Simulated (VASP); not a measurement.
# MgGa2O2 (Fmm2) in VASP: single point with PBE

Aim: the single point of MgGa2O2 with PBE.

All numbers are computed with VASP 6.6.1; they aren't measurements. Logs are shortened: lines on timing, memory, paths and dates and some standing lists are left out, and cuts for length are marked.

### 1 The cell of the first run

The structure is orthorhombic, space group Fmm2 (No. 42). The conventional cell has a = 5.457 Å, b = 5.867 Å, c = 9.695 Å, α = 90.00°, β = 90.00°, γ = 90.00°. Within 3.0 Å of Mg (site symmetry mm2) lie 4 O at 2.17 Å and 4 Ga at 2.76 to 2.92 Å. Within 2.8 Å of Ga (site symmetry m) lie 2 O at 1.97 Å and 3 Ga at 2.64 to 2.74 Å and 1 Mg at 2.76 Å. O (site symmetry 2) has 2 Ga at 1.97 Å and 2 Mg at 2.17 Å within 2.6 Å.

The cell was generated, and may not be a known phase.

### 2 Single point, PBE

The input, INCAR:

```
ALGO = Normal
EDIFF = 1E-6
ENCUT = 600
GGA = PE
GGA_COMPAT = F
ISIF = 2
ISMEAR = 0
LASPH = T
LCHARG = T
LELF = T
LREAL = F
LVHAR = T
LWAVE = F
NBANDS = 28
NELM = 120
PREC = Accurate
SIGMA = 0.15
```

The input, KPOINTS:

```
k-points
0
Gamma
  3 3 3
```

The input, POSCAR:

```
MgGa2O2
1.0
    0.0000000000      2.9333601890      4.8473874051
    2.7283217941      0.0000000000      4.8473874051
    2.7283217941      2.9333601890      0.0000000000
Mg Ga O
1 2 2
Direct
    0.6799814249      0.6799814249      0.3200185751
    0.7234402761      0.1735053509      0.8264946491
    0.1735053509      0.7234402761      0.2765597239
    0.0942243291      0.0942243291      0.4057756709
    0.5942243291      0.5942243291      0.9057756709
```

Potentials or basis: VASP PAW PBE potentials, release 64 (Mg, Ga_d, O).

Launch:

```bash
cat potpaw_PBE.64/Mg/POTCAR potpaw_PBE.64/Ga_d/POTCAR potpaw_PBE.64/O/POTCAR > POTCAR
mpirun -np 1 vasp_std > vasp.out
```

OUTCAR:

```text
EDIFF = 1E-6
   ENCUT = 600
   GGA = PE
   ISIF = 2
   ISMEAR = 0
   LASPH = T
   LREAL = F
   NELM = 120
   PREC = Accurate

 ion  position               nearest neighbor table
   1  0.680  0.680  0.320-   5 2.17   5 2.17   4 2.17   4 2.17   3 2.76   2 2.76   3 2.92   2 2.92

   2  0.723  0.174  0.826-   4 1.97   5 1.97   3 2.64   3 2.74   3 2.74   1 2.76   1 2.92
   3  0.174  0.723  0.277-   4 1.97   5 1.97   2 2.64   2 2.74   2 2.74   1 2.76   1 2.92
   4  0.094  0.094  0.406-   2 1.97   3 1.97   1 2.17   1 2.17
   5  0.594  0.594  0.906-   2 1.97   3 1.97   1 2.17   1 2.17

  LATTYP: Found a face centered orthorhombic cell.
 ALAT       =     5.4566435882
 B/A-ratio  =     1.0751518371
 C/A-ratio  =     1.7766919634

  Lattice vectors:

 A1 = (   0.0000000000,   2.9333601890,   4.8473874051)
 A2 = (   2.7283217941,   0.0000000000,   4.8473874051)
 A3 = (   2.7283217941,   2.9333601890,   0.0000000000)

Analysis of symmetry for initial positions (statically):
=====================================================================
 Subroutine PRICEL returns:
 Original cell was already a primitive cell.

 Routine SETGRP: Setting up the symmetry group for a
 face centered orthorhombic supercell.

 Subroutine GETGRP returns: Found  4 space group operations
 (whereof  4 operations were pure point group operations)
 out of a pool of  8 trial point group operations.

The static configuration has the point symmetry C_2v.

Analysis of symmetry for dynamics (positions and initial velocities):
=====================================================================
 Subroutine PRICEL returns:
 Original cell was already a primitive cell.

 Routine SETGRP: Setting up the symmetry group for a
 face centered orthorhombic supercell.

 Subroutine GETGRP returns: Found  4 space group operations
 (whereof  4 operations were pure point group operations)
 out of a pool of  8 trial point group operations.

The dynamic configuration has the point symmetry C_2v.

 Subroutine INISYM returns: Found  4 space group operations
 (whereof  4 operations are pure point group operations),
 and found     1 'primitive' translations

----------------------------------------------------------------------------------------

                                     Primitive cell

  volume of cell :      77.5887

  direct lattice vectors                    reciprocal lattice vectors
     0.000000000  2.933360189  4.847387405    -0.183262840  0.170452985  0.103148347
     2.728321794  0.000000000  4.847387405     0.183262840 -0.170452985  0.103148347
     2.728321794  2.933360189  0.000000000     0.183262840  0.170452985 -0.103148347

  length of vectors
     5.665842096  5.562454896  4.006038169     0.270701071  0.270701071  0.270701071

  position of ions in fractional coordinates (direct lattice)
     0.679981425  0.679981425  0.320018575
     0.723440276  0.173505351  0.826494649
     0.173505351  0.723440276  0.276559724
     0.094224329  0.094224329  0.405775671
     0.594224329  0.594224329  0.905775671

  ion indices of the primitive-cell ions
   primitive index   ion index
                 1           1
                 2           2
                 3           3
                 4           4
                 5           5

----------------------------------------------------------------------------------------

 KPOINTS: k-points

Automatic generation of k-mesh.
 Grid dimensions read from file:
 generate k-points for:    3    3    3

 Generating k-lattice:

  Cartesian coordinates                     Fractional coordinates (reciprocal lattice)
    -0.061087613  0.056817662  0.034382782     0.333333333  0.000000000  0.000000000
     0.061087613 -0.056817662  0.034382782     0.000000000  0.333333333  0.000000000
     0.061087613  0.056817662 -0.034382782     0.000000000  0.000000000  0.333333333

  Length of vectors
     0.090233690  0.090233690  0.090233690

  Shift w.r.t. Gamma in fractional coordinates (k-lattice)
     0.000000000  0.000000000  0.000000000

 Subroutine IBZKPT returns following result:
 ===========================================

 Found      8 irreducible k-points:

 Following reciprocal coordinates:
            Coordinates               Weight
  0.000000  0.000000  0.000000      1.000000
  0.333333 -0.000000 -0.000000      8.000000
  0.333333  0.333333  0.000000      2.000000
 -0.333333  0.333333  0.000000      4.000000
  0.333333  0.000000  0.333333      2.000000
 -0.333333  0.000000  0.333333      4.000000
  0.000000  0.333333  0.333333      2.000000
 -0.333333  0.333333  0.333333      4.000000
   k-points           NKPTS =      8   k-points in BZ     NKDIM =      8   number of bands    NBANDS=     28
   number of dos      NEDOS =    301   number of ions     NIONS =      5
   total plane-waves  NPLWV =  73728
   dimension x,y,z NGX =    48 NGY =   48 NGZ =   32
   dimension x,y,z NGXF=    96 NGYF=   96 NGZF=   64
   ions per type =               1   2   2
   NGX,Y,Z   is equivalent  to a cutoff of  14.08, 14.35, 13.28 a.u.
   NGXF,Y,Z  is equivalent  to a cutoff of  28.17, 28.69, 26.56 a.u.
 SYSTEM =  unknown system
   PREC   = accura    normal or accurate (medium, high low for compatibility)
   ISTART =      0    job   : 0-new  1-cont  2-samecut
   ICHARG =      2    charge: 1-file 2-atom 10-const
   ISPIN  =      1    spin polarized calculation?
   LNONCOLLINEAR =      F non collinear calculations
   LSORBIT =      F    spin-orbit coupling
   LASPH  =      T    aspherical Exc in radial PAW
   ENCUT  =  600.0 eV  44.10 Ry    6.64 a.u.  11.32 11.11  8.00*2*pi/ulx,y,z
   NELM   =    120;   NELMIN=  2; NELMDL= -5     # of ELM steps
   EDIFF  = 0.1E-05   stopping-criterion for ELM
   LREAL  =      F    real-space projection
   EDIFFG = 0.1E-04   stopping-criterion for IOM
   NSW    =      0    number of steps for IOM
   IBRION =     -1    ionic relax: 0-MD 1-quasi-New 2-CG
   NFREE  =      0    steps in history (QN), initial steepest desc. (CG)
   ISIF   =      2    stress and relaxation
   ISYM   =      2    0-nonsym 1-usesym 2-fastsym
   POTIM  = 0.5000    time-step for ionic-motion
   TEBEG  =    0.0;   TEEND  =   0.0 temperature during run
   PSTRESS=    0.0 pullay stress
   NELECT =      40.0000    total number of electrons
   NUPDOWN=      -1.0000    fix difference up-down
   EMIN   =  10.00;   EMAX   =-10.00  energy-range for DOS
   EFERMI =   0.00;   METHOD = LEGACY
   ISMEAR =     0;   SIGMA  =   0.15  broadening in eV -4-tet -1-fermi 0-gaus
   EFERMI_NEDOS =   21; number of points for ismear=-14 and -15
   IALGO  =     38    algorithm
   IMIX   =      4    mixing-type and parameters
     AMIX     =   0.40;   BMIX     =  1.00
     AMIX_MAG =   1.60;   BMIX_MAG =  1.00
  volume/ion in A,a.u.               =      15.52       104.72
  Fermi-wavevector in a.u.,A,eV,Ry     =   1.312689  2.480623 23.444920  1.723153
  Thomas-Fermi vector in A             =   2.443064
   LORBIT       =      0    0 simple, 1 ext, 2 COOP (PROOUT), +10 PAW based schemes
   GGA     = PE    functional components
   LHFCALC =     F    Hartree Fock is set to
   AEXX    =    0.0000 exact exchange contribution
   IVDW    =     0    specifies the selected vdW correction
   LEPSILON=     F    determine dielectric tensor
   LRPA    =     F    only Hartree local field effects (RPA)
 non-spin polarized calculation
 Gauss-broadening in eV      SIGMA  =   0.15
  energy-cutoff  :      600.00
  volume of cell :       77.59
 maximum number of plane-waves:      2609
 NGX is ok and might be reduce to    48
   NGX = 23   NGY = 23   NGZ = 15

 number of electron      40.0000004 magnetization

 Free energy of the ion-electron system (eV)
  ---------------------------------------------------
  ext. energy  EPLUGINS =         0.00000000
  ---------------------------------------------------
  free energy    TOTEN  =       -23.28837168 eV

  energy without entropy =      -23.27323706  energy(sigma->0) =      -23.28080437

 E-fermi :   3.3706     XC(G=0):  -9.8663

 val. band max:        3.3234494726   @ k =  -0.3333   0.0000   0.3333
 cond. band min:       3.4773950569   @ k =   0.0000   0.3333   0.3333
 fundamental gap:      0.1539455842
 Fermi energy:         3.3705618156

 k-point     1 :       0.0000    0.0000    0.0000
  band No.  band energies     occupation
      1     -15.6531      2.00000
      2     -14.6390      2.00000
      3     -11.3834      2.00000
      4     -11.3125      2.00000
      5     -11.1665      2.00000
      6     -11.1289      2.00000
[... 20 lines left out ...]
     27      12.3750      0.00000
     28      13.7406      0.00000

 k-point     2 :       0.3333   -0.0000   -0.0000
  band No.  band energies     occupation
      1     -15.3780      2.00000
      2     -14.8671      2.00000
      3     -11.3089      2.00000
      4     -11.2308      2.00000
      5     -11.1476      2.00000
      6     -11.1270      2.00000
[... 20 lines left out ...]
     27      11.9627      0.00000
     28      13.0008      0.00000

 k-point     3 :       0.3333    0.3333    0.0000
  band No.  band energies     occupation
      1     -15.6334      2.00000
      2     -14.6347      2.00000
      3     -11.3812      2.00000
      4     -11.3130      2.00000
      5     -11.1668      2.00000
      6     -11.1287      2.00000
[... 20 lines left out ...]
     27      12.2147      0.00000
     28      12.9581      0.00000

 k-point     4 :      -0.3333    0.3333    0.0000
  band No.  band energies     occupation
      1     -15.3646      2.00000
      2     -14.8683      2.00000
      3     -11.3095      2.00000
      4     -11.2311      2.00000
      5     -11.1453      2.00000
      6     -11.1247      2.00000
[... 20 lines left out ...]
     27      12.5055      0.00000
     28      12.9014      0.00000

 k-point     5 :       0.3333    0.0000    0.3333
  band No.  band energies     occupation
      1     -15.3232      2.00000
      2     -14.8704      2.00000
      3     -11.3034      2.00000
      4     -11.2324      2.00000
      5     -11.1906      2.00000
      6     -11.1637      2.00000
[... 20 lines left out ...]
     27      12.4564      0.00000
     28      13.0537      0.00000

 k-point     6 :      -0.3333    0.0000    0.3333
  band No.  band energies     occupation
      1     -15.1211      2.00000
      2     -15.0621      2.00000
      3     -11.3201      2.00000
      4     -11.1923      2.00000
      5     -11.1894      2.00000
      6     -11.1525      2.00000
[... 20 lines left out ...]
     27      13.5035      0.00000
     28      13.6199      0.00000

 k-point     7 :       0.0000    0.3333    0.3333
  band No.  band energies     occupation
      1     -15.1243      2.00000
      2     -15.0531      2.00000
      3     -11.3199      2.00000
      4     -11.1931      2.00000
      5     -11.1907      2.00000
      6     -11.1530      2.00000
[... 20 lines left out ...]
     27      13.4663      0.00000
     28      13.9525      0.00000

 k-point     8 :      -0.3333    0.3333    0.3333
  band No.  band energies     occupation
      1     -15.3087      2.00000
      2     -14.8668      2.00000
      3     -11.3019      2.00000
      4     -11.2321      2.00000
      5     -11.1909      2.00000
      6     -11.1668      2.00000
[... 20 lines left out ...]
     27      12.2915      0.00000
     28      13.2252      0.00000

------------------------ aborting loop because EDIFF is reached ----------------------------------------

  FORCE on cell =-STRESS in cart. coord.  units (eV):
  Direction    XX          YY          ZZ          XY          YZ          ZX
  --------------------------------------------------------------------------------------
  -------------------------------------------------------------------------------------
  Total        0.1403133     -0.2702423     -0.0331947      0.0000000      0.0000000      0.0000000
  in kB        2.8974156     -5.5803973     -0.6854579      0.0000000      0.0000000      0.0000000
  external PRESSURE =      -1.1228132 kB  Pullay stress =       0.0000000 kB

 VOLUME and BASIS-vectors are now :
 -----------------------------------------------------------------------------
  energy-cutoff  :      600.00
  volume of cell :       77.59
      direct lattice vectors                 reciprocal lattice vectors
     0.000000000  2.933360189  4.847387405    -0.183262840  0.170452985  0.103148347
     2.728321794  0.000000000  4.847387405     0.183262840 -0.170452985  0.103148347
     2.728321794  2.933360189  0.000000000     0.183262840  0.170452985 -0.103148347

 POSITION                                       TOTAL-FORCE (eV/Angst)
 -----------------------------------------------------------------------------------
      2.72832      2.93336      6.59227         0.000000      0.000000     -0.000464
      2.72832      4.54652      4.34784         0.000000      0.024201     -0.035100
      2.72832      1.32020      4.34784         0.000000     -0.024201     -0.035100
      1.36416      1.46668      0.91348         0.000000      0.000000      0.035332
      4.09248      4.40004      5.76087        -0.000000     -0.000000      0.035332
 -----------------------------------------------------------------------------------
    total drift:                               -0.000023     -0.000014      0.000946

  FREE ENERGIE OF THE ION-ELECTRON SYSTEM (eV)
  ---------------------------------------------------
  free  energy   TOTEN  =       -23.2883716787 eV

  energy  without entropy=      -23.2732370645  energy(sigma->0) =      -23.28080437
```

Run time: 31 s. Hardware: 1 thread of Intel Xeon 8481C, shared host; peak memory 0.26 GiB.

What came out:

```yaml
Free_energy: -23.2884 eV
Pressure: -0.1 GPa
Largest_force: 0.043 eV/Å
Band_gap_on_the_k_mesh: zero (bands 20 and 21 overlap by 0.75 eV)
```

Forces on the atoms (eV/Å):
```
Mg   0.000  0.000  0.000
Ga   0.000  0.024 -0.035
Ga   0.000 -0.024 -0.035
O    0.000  0.000  0.035
O    0.000  0.000  0.035
```

Stress tensor (GPa, compression positive):
```
 0.29  0.00  0.00
 0.00 -0.56  0.00
 0.00  0.00 -0.07
```

Levels at points of the mesh, in eV from the Fermi level:
| k point | band 17 | band 18 | band 19 | band 20 | band 21 | band 22 | band 23 | band 24 |
| --- | --- | --- | --- | --- | --- | --- | --- | --- |
| (0.00, 0.00, 0.00) | -3.90 | -2.27 | -2.13 | 0.71 | 1.18 | 3.59 | 4.71 | 5.45 |

Caveat: the k points lie up to 0.57 Å⁻¹ apart, too coarse for converged energies and pressures of a metal.

The gap in the log of VASP goes by the Fermi energy; the results here count the filled bands.